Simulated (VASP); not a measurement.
# WSe2 in VASP: settings compared

The runs below take WSe2 through single point, with PBE+D3(BJ), LDA.

Program: VASP 6.6.1. These are calculated values, not measurements. Logs are shortened: lines on timing, memory, paths and dates and some standing lists are left out, and cuts for length are marked.

### Step 1. The cell of the first run

The cell holds a slab with vacuum, 3 atoms: a = 3.285 Å, b = 3.285 Å, c = 30.513 Å, α = 90.00°, β = 90.00°, γ = 120.00°.

### Step 2. Single point, PBE+D3(BJ)

Contents of INCAR:

```
PREC = Accurate
ENCUT = 400
EDIFF = 1E-6
ISMEAR = 0
SIGMA = 0.02
LREAL = False
LASPH = True
NELM = 120
ALGO = Normal
ISIF = 2
LWAVE = False
LCHARG = False
LDIPOL = True
IDIPOL = 3
DIPOL = 0.5 0.5 0.438
GGA = PE
IVDW = 12
NBANDS = 20
GGA_COMPAT = False
NELMDL = -8
```

Contents of KPOINTS:

```
Automatic mesh
0
Gamma
  12 12 1
```

Contents of POSCAR:

```
WSe2
1.0
    3.2854554295      0.0000000000      0.0000000000
   -1.6427277147      2.8452878649      0.0000000000
    0.0000000000      0.0000000000     30.5129064368
Se W
2 1
Direct
    0.3333333333      0.6666666667      0.3825201870
    0.3333333333      0.6666666667      0.4929423485
    0.6666666667      0.3333333333      0.4377312678
```

Potentials or basis: VASP PAW PBE potentials, release 64 (Se, W_sv).

Started as:

```console
$ cat potpaw_PBE.64/Se/POTCAR potpaw_PBE.64/W_sv/POTCAR > POTCAR
$ mpirun -np 1 vasp_std > vasp.out
```

OUTCAR:

```text
PREC = Accurate
   ENCUT = 400
   EDIFF = 1E-6
   ISMEAR = 0
   LREAL = False
   LASPH = True
   NELM = 120
   ISIF = 2
   GGA = PE
   IVDW = 12
   NELMDL = -8
 IVDW          = 12

 ion  position               nearest neighbor table
   1  0.333  0.667  0.383-   3 2.54   3 2.54   3 2.54
   2  0.333  0.667  0.493-   3 2.54   3 2.54   3 2.54
   3  0.667  0.333  0.438-   2 2.54   2 2.54   2 2.54   1 2.54   1 2.54   1 2.54

  LATTYP: Found a hexagonal cell.
 ALAT       =     3.2854554295
 C/A-ratio  =     9.2872684142

  Lattice vectors:

 A1 = (   3.2854554295,   0.0000000000,   0.0000000000)
 A2 = (  -1.6427277147,   2.8452878649,   0.0000000000)
 A3 = (   0.0000000000,   0.0000000000,  30.5129064368)

Analysis of symmetry for initial positions (statically):
=====================================================================
 Subroutine PRICEL returns:
 Original cell was already a primitive cell.

 Routine SETGRP: Setting up the symmetry group for a
 hexagonal supercell.

 Subroutine GETGRP returns: Found 12 space group operations
 (whereof  6 operations were pure point group operations)
 out of a pool of 24 trial point group operations.

The static configuration has the point symmetry C_3v.
 The point group associated with its full space group is D_3h.

Analysis of symmetry for dynamics (positions and initial velocities):
=====================================================================
 Subroutine PRICEL returns:
 Original cell was already a primitive cell.

 Routine SETGRP: Setting up the symmetry group for a
 hexagonal supercell.

 Subroutine GETGRP returns: Found 12 space group operations
 (whereof  6 operations were pure point group operations)
 out of a pool of 24 trial point group operations.

The dynamic configuration has the point symmetry C_3v.
 The point group associated with its full space group is D_3h.

 Subroutine INISYM returns: Found 12 space group operations
 (whereof  6 operations are pure point group operations),
 and found     1 'primitive' translations

----------------------------------------------------------------------------------------

                                     Primitive cell

  volume of cell :     285.2367

  direct lattice vectors                    reciprocal lattice vectors
     3.285455429  0.000000000  0.000000000     0.304371805  0.175729144  0.000000000
    -1.642727715  2.845287865  0.000000000     0.000000000  0.351458287  0.000000000
     0.000000000  0.000000000 30.512906437     0.000000000  0.000000000  0.032773017

  length of vectors
     3.285455429  3.285455429 30.512906437     0.351458287  0.351458287  0.032773017

  position of ions in fractional coordinates (direct lattice)
     0.333333333  0.666666667  0.382520187
     0.333333333  0.666666667  0.492942349
     0.666666667  0.333333333  0.437731268

  ion indices of the primitive-cell ions
   primitive index   ion index
                 1           1
                 2           2
                 3           3

----------------------------------------------------------------------------------------

 KPOINTS: Automatic mesh

Automatic generation of k-mesh.
 Grid dimensions read from file:
 generate k-points for:   12   12    1

 Generating k-lattice:

  Cartesian coordinates                     Fractional coordinates (reciprocal lattice)
     0.025364317  0.014644095  0.000000000     0.083333333 -0.000000000  0.000000000
     0.000000000  0.029288191  0.000000000     0.000000000  0.083333333  0.000000000
     0.000000000  0.000000000  0.032773017     0.000000000  0.000000000  1.000000000

  Length of vectors
     0.029288191  0.029288191  0.032773017

  Shift w.r.t. Gamma in fractional coordinates (k-lattice)
     0.000000000  0.000000000  0.000000000

 Subroutine IBZKPT returns following result:
 ===========================================

 Found     19 irreducible k-points:

 Following reciprocal coordinates:
            Coordinates               Weight
  0.000000  0.000000  0.000000      1.000000
  0.083333 -0.000000  0.000000      6.000000
  0.166667  0.000000  0.000000      6.000000
  0.250000  0.000000  0.000000      6.000000
  0.333333 -0.000000  0.000000      6.000000
  0.416667 -0.000000  0.000000      6.000000
[... 11 lines left out ...]
  0.333333  0.250000  0.000000     12.000000
  0.333333  0.333333  0.000000      2.000000
   k-points           NKPTS =     19   k-points in BZ     NKDIM =     19   number of bands    NBANDS=     20
   number of dos      NEDOS =    301   number of ions     NIONS =      3
   total plane-waves  NPLWV = 115200
   dimension x,y,z NGX =    24 NGY =   24 NGZ =  200
   dimension x,y,z NGXF=    48 NGYF=   48 NGZF=  400
   ions per type =               2   1
   NGX,Y,Z   is equivalent  to a cutoff of  12.14, 12.14, 10.90 a.u.
   NGXF,Y,Z  is equivalent  to a cutoff of  24.29, 24.29, 21.79 a.u.
 SYSTEM =  unknown system
   PREC   = accura    normal or accurate (medium, high low for compatibility)
   ISTART =      0    job   : 0-new  1-cont  2-samecut
   ICHARG =      2    charge: 1-file 2-atom 10-const
   ISPIN  =      1    spin polarized calculation?
   LNONCOLLINEAR =      F non collinear calculations
   LSORBIT =      F    spin-orbit coupling
   LASPH  =      T    aspherical Exc in radial PAW
   ENCUT  =  400.0 eV  29.40 Ry    5.42 a.u.   5.36  5.36 49.76*2*pi/ulx,y,z
   NELM   =    120;   NELMIN=  2; NELMDL= -8     # of ELM steps
   EDIFF  = 0.1E-05   stopping-criterion for ELM
   LREAL  =      F    real-space projection
   EDIFFG = 0.1E-04   stopping-criterion for IOM
   NSW    =      0    number of steps for IOM
   IBRION =     -1    ionic relax: 0-MD 1-quasi-New 2-CG
   NFREE  =      0    steps in history (QN), initial steepest desc. (CG)
   ISIF   =      2    stress and relaxation
   ISYM   =      2    0-nonsym 1-usesym 2-fastsym
   POTIM  = 0.5000    time-step for ionic-motion
   TEBEG  =    0.0;   TEEND  =   0.0 temperature during run
   PSTRESS=    0.0 pullay stress
   NELECT =      26.0000    total number of electrons
   NUPDOWN=      -1.0000    fix difference up-down
   EMIN   =  10.00;   EMAX   =-10.00  energy-range for DOS
   EFERMI =   0.00;   METHOD = LEGACY
   ISMEAR =     0;   SIGMA  =   0.02  broadening in eV -4-tet -1-fermi 0-gaus
   EFERMI_NEDOS =   21; number of points for ismear=-14 and -15
   IALGO  =     38    algorithm
   IMIX   =      4    mixing-type and parameters
     AMIX     =   0.40;   BMIX     =  1.00
     AMIX_MAG =   1.60;   BMIX_MAG =  1.00
  volume/ion in A,a.u.               =      95.08       641.62
  Fermi-wavevector in a.u.,A,eV,Ry     =   0.736768  1.392290  7.385613  0.542827
  Thomas-Fermi vector in A             =   1.830287
   LORBIT       =      0    0 simple, 1 ext, 2 COOP (PROOUT), +10 PAW based schemes
   GGA     = PE    functional components
   LHFCALC =     F    Hartree Fock is set to
   AEXX    =    0.0000 exact exchange contribution
   IVDW    =    12    specifies the selected vdW correction
   LEPSILON=     F    determine dielectric tensor
   LRPA    =     F    only Hartree local field effects (RPA)
 non-spin polarized calculation
 Gauss-broadening in eV      SIGMA  =   0.02
  energy-cutoff  :      400.00
  volume of cell :      285.24
 maximum number of plane-waves:      5259
 NGX is ok and might be reduce to    24

 dipolmoment           0.000000      0.000000     -0.000003 electrons x Angstroem

 number of electron      25.9999995 magnetization

 dipolmoment           0.000000      0.000000      0.000000 electrons x Angstroem

 Free energy of the ion-electron system (eV)
  ---------------------------------------------------
  ext. energy  EPLUGINS =         0.00000000
  ---------------------------------------------------
  free energy    TOTEN  =       -21.61097729 eV

  energy without entropy =      -21.61097729  energy(sigma->0) =      -21.61097729

 E-fermi :  -2.5937     XC(G=0):  -2.6632

 val. band max:       -2.7095916099   @ k =   0.3333   0.3333   0.0000
 cond. band min:      -1.0555874525   @ k =   0.1667   0.1667   0.0000
 fundamental gap:      1.6540041574
 Fermi energy:        -2.5936958424

 k-point     1 :       0.0000    0.0000    0.0000
  band No.  band energies     occupation
      1     -76.7499      2.00000
      2     -40.9939      2.00000
      3     -40.8605      2.00000
      4     -40.8605      2.00000
      5     -17.5194      2.00000
      6     -16.2765      2.00000
[... 12 lines left out ...]
     19       1.9742      0.00000
     20       2.3539      0.00000

 k-point     2 :       0.0833   -0.0000    0.0000
  band No.  band energies     occupation
      1     -76.7492      2.00000
      2     -40.9909      2.00000
      3     -40.8764      2.00000
      4     -40.8643      2.00000
      5     -17.4142      2.00000
      6     -16.2228      2.00000
[... 12 lines left out ...]
     19       2.1147      0.00000
     20       2.5116      0.00000

 k-point     3 :       0.1667    0.0000    0.0000
  band No.  band energies     occupation
      1     -76.7473      2.00000
      2     -40.9827      2.00000
      3     -40.9197      2.00000
      4     -40.8744      2.00000
      5     -17.1124      2.00000
      6     -16.0692      2.00000
[... 12 lines left out ...]
     19       2.5093      0.00000
     20       2.9119      0.00000

 k-point     4 :       0.2500    0.0000    0.0000
  band No.  band energies     occupation
      1     -76.7447      2.00000
      2     -40.9782      2.00000
      3     -40.9714      2.00000
      4     -40.8883      2.00000
      5     -16.6578      2.00000
      6     -15.8403      2.00000
[... 12 lines left out ...]
     19       3.1222      0.00000
     20       3.5430      0.00000

 k-point     5 :       0.3333   -0.0000    0.0000
  band No.  band energies     occupation
      1     -76.7421      2.00000
      2     -41.0361      2.00000
      3     -40.9601      2.00000
      4     -40.9021      2.00000
      5     -16.1340      2.00000
      6     -15.5834      2.00000
[... 12 lines left out ...]
     19       3.8338      0.00000
     20       3.8465      0.00000

 k-point     6 :       0.4167   -0.0000    0.0000
  band No.  band energies     occupation
      1     -76.7402      2.00000
      2     -41.0781      2.00000
      3     -40.9518      2.00000
      4     -40.9122      2.00000
      5     -15.6836      2.00000
      6     -15.3721      2.00000
[... 12 lines left out ...]
     19       4.0894      0.00000
     20       4.2604      0.00000

 k-point     7 :       0.5000    0.0000    0.0000
  band No.  band energies     occupation
      1     -76.7394      2.00000
      2     -41.0934      2.00000
      3     -40.9487      2.00000
      4     -40.9159      2.00000
      5     -15.4980      2.00000
      6     -15.2885      2.00000
[... 12 lines left out ...]
     19       4.3480      0.00000
     20       4.3564      0.00000
[... 162 lines left out ...]
 k-point    15 :       0.3333    0.1667    0.0000
  band No.  band energies     occupation
      1     -76.7394      2.00000
      2     -41.0643      2.00000
      3     -40.9488      2.00000
      4     -40.9459      2.00000
      5     -15.5286      2.00000
      6     -15.2838      2.00000
[... 12 lines left out ...]
     19       4.7605      0.00000
     20       5.0198      0.00000

 k-point    16 :       0.4167    0.1667    0.0000
  band No.  band energies     occupation
      1     -76.7388      2.00000
      2     -41.0744      2.00000
      3     -40.9522      2.00000
      4     -40.9461      2.00000
      5     -15.3655      2.00000
      6     -15.2073      2.00000
[... 12 lines left out ...]
     19       5.2010      0.00000
     20       5.5305      0.00000

 k-point    17 :       0.2500    0.2500    0.0000
  band No.  band energies     occupation
      1     -76.7395      2.00000
      2     -41.0505      2.00000
      3     -40.9599      2.00000
      4     -40.9488      2.00000
      5     -15.5385      2.00000
      6     -15.2823      2.00000
[... 12 lines left out ...]
     19       4.6486      0.00000
     20       5.0159      0.00000

 k-point    18 :       0.3333    0.2500    0.0000
  band No.  band energies     occupation
      1     -76.7385      2.00000
      2     -41.0533      2.00000
      3     -40.9833      2.00000
      4     -40.9446      2.00000
      5     -15.2887      2.00000
      6     -15.1584      2.00000
[... 12 lines left out ...]
     19       4.3853      0.00000
     20       5.6552      0.00000

 k-point    19 :       0.3333    0.3333    0.0000
  band No.  band energies     occupation
      1     -76.7381      2.00000
      2     -41.0349      2.00000
      3     -41.0115      2.00000
      4     -40.9431      2.00000
      5     -15.1985      2.00000
      6     -15.1099      2.00000
[... 12 lines left out ...]
     19       3.7684      0.00000
     20       5.9291      0.00000

------------------------ aborting loop because EDIFF is reached ----------------------------------------

 vacuum level on the upper side and lower side of the slab       (xc-potential included)        -0.006        -0.006

 Edisp (eV)   -1.01175

 E8    (eV) :    -0.4807

  FORCE on cell =-STRESS in cart. coord.  units (eV):
  Direction    XX          YY          ZZ          XY          YZ          ZX
  --------------------------------------------------------------------------------------
  -------------------------------------------------------------------------------------
  Total       0.08979     0.08979     0.13755     0.00000     0.00000     0.00000
  in kB       0.50434     0.50434     0.77260     0.00000     0.00000     0.00000
  external pressure =        0.59 kB  Pullay stress =        0.00 kB

 VOLUME and BASIS-vectors are now :
 -----------------------------------------------------------------------------
  energy-cutoff  :      400.00
  volume of cell :      285.24
      direct lattice vectors                 reciprocal lattice vectors
     3.285455429  0.000000000  0.000000000     0.304371805  0.175729144  0.000000000
    -1.642727715  2.845287865  0.000000000     0.000000000  0.351458287  0.000000000
     0.000000000  0.000000000 30.512906437     0.000000000  0.000000000  0.032773017

 POSITION                                       TOTAL-FORCE (eV/Angst)
 -----------------------------------------------------------------------------------
     -0.00000      1.89686     11.67180         0.000000     -0.000000     -0.048510
     -0.00000      1.89686     15.04110        -0.000000     -0.000000      0.048510
      1.64273      0.94843     13.35645        -0.000000      0.000000     -0.000000
 -----------------------------------------------------------------------------------
    total drift:                               -0.000000      0.000000     -0.000030

  FREE ENERGIE OF THE ION-ELECTRON SYSTEM (eV)
  ---------------------------------------------------
  free  energy   TOTEN  =       -22.6227260351 eV

  energy  without entropy=      -22.6227260351  energy(sigma->0) =      -22.62272604

 vacuum level on the upper side and lower side of the slab         2.343         2.343
```

Wall time 2.4 min (1 thread of AMD EPYC (Zen 3), shared host); peak memory 0.33 GiB.

What came out:

- Free energy: -22.6227 eV
- Largest force: 0.049 eV/Å
- Band gap on the k mesh: 1.65 eV (least direct gap 1.67 eV)
- Dispersion energy per atom: -0.337 eV

Forces in eV/Å, atoms in the order of the input:
```
Se   0.000  0.000 -0.049
Se   0.000  0.000  0.049
W    0.000  0.000  0.000
```

Levels at points of the mesh, in eV from the valence-band top:
| k point | band 10 | band 11 | band 12 | band 13 | band 14 | band 15 | band 16 | band 17 |
| --- | --- | --- | --- | --- | --- | --- | --- | --- |
| (0.00, 0.00, 0.00) | -2.26 | -1.17 | -1.17 | -0.42 | 2.99 | 2.99 | 3.15 | 3.15 |
| (0.50, 0.00, 0.00) | -2.96 | -2.20 | -1.02 | -0.87 | 2.48 | 2.80 | 3.71 | 4.42 |

Caveat: spin-orbit coupling is left out, which moves the levels of the heavy elements.

### Step 3. Single point, LDA

This run uses another cell than the first one.

Contents of INCAR:

```
SYSTEM = WSe2
PREC = Accurate
ENCUT = 400
EDIFF = 1E-6
ISMEAR = 0
SIGMA = 0.02
LREAL = .False.
LASPH = .True.
NELM = 120
ALGO = Normal
ISIF = 2
LWAVE = .False.
LCHARG = .True.
LDIPOL = .True.
IDIPOL = 3
DIPOL = 0.5 0.5 0.500
LELF = .True.
LVHAR = .True.
LVACPOTAV = .True.
NBANDS = 20
GGA_COMPAT = .False.
NELMDL = -8
```

Contents of KPOINTS:

```
regular mesh
0
Gamma
  12 12 1
  0 0 0
```

Contents of POSCAR:

```
WSe2
1.0
    3.2472752810      0.0000000000      0.0000000000
   -1.6236376400      2.8122228860      0.0000000000
    0.0000000000      0.0000000000     26.6595237210
Se W
2 1
Direct
    0.3333333333      0.6666666667      0.4375502373
    0.3333333333      0.6666666667      0.5624497627
    0.6666666667      0.3333333333      0.5000000000
```

Potentials or basis: VASP PAW LDA potentials, release 64 (Se, W_sv).

Started as:

```console
$ cat potpaw_LDA.64/Se/POTCAR potpaw_LDA.64/W_sv/POTCAR > POTCAR
$ mpirun -np 1 vasp_std > vasp.out
```

It took 1.7 min on 1 thread of Intel Xeon 8481C, shared host; peak memory 0.27 GiB.

Results (log left out):

```
Free energy            : -24.1236 eV
Largest force          : 0.105 eV/Å
Band gap on the k mesh : 1.70 eV (least direct gap 1.75 eV)
```

Forces in eV/Å, atoms in the order of the input:
```
Se   0.000  0.000 -0.105
Se   0.000  0.000  0.105
W    0.000  0.000  0.000
```

Levels at points of the mesh, in eV from the valence-band top:
```
           k point  band 10  band 11  band 12  band 13  band 14  band 15  band 16  band 17
(0.00, 0.00, 0.00)    -2.26    -1.16    -1.16    -0.44     3.15     3.15     3.36     3.36
(0.50, 0.00, 0.00)    -3.02    -2.17    -0.99    -0.78     2.59     2.91     3.81     4.56
```

Caveat: spin-orbit coupling is left out, which moves the levels of the heavy elements.
